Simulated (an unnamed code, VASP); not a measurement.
Two plane-wave programs on AgBr

```
Ag Br
1.0
     0.00000    2.89273    2.89273
     2.89273    0.00000    2.89273
     2.89273    2.89273    0.00000
Ag Br
1 1
Direct
  0.00000 0.00000 0.00000
  0.50000 0.50000 0.50000
```

Alike in both runs: task single point; functional HSE06; k mesh 4 × 4 × 4; non-collinear spin, spin-orbit coupling.

```csv
,VASP,unnamed code
version,VASP 6.6.1,unnamed code
potentials or method,"VASP PAW PBE potentials, release 64 (Ag, Br)","plane waves, PAW"
plane-wave cutoff (eV),400,420
occupations,"gaussian, width 0.01 eV",fixed
valence electrons in the cell,18,26
```

|  | VASP | unnamed code | unnamed code less VASP |
| --- | --- | --- | --- |
| net moment per atom (μB) | 0.00 | 0.00 | 0.000 |

VASP's potentials hold 18 valence electrons a cell and the unnamed code's 26, so a difference there can come from the potentials and not from the codes.

The k mesh is coarse, so the values compare programs but aren't converged.

Run times:

- unnamed code: 19 s of wall time on 4 threads of an AMD EPYC 9R45 (Zen 5), started by `dft run input.yaml --threads 4 --pin off --max-ram 7372MiB --backend cpu --events-out ev --progress --plain --runs-dir out`.

Each run was timed once on a shared host, so it is rough. A time includes anything else that the run computed. The unnamed code was a development build.
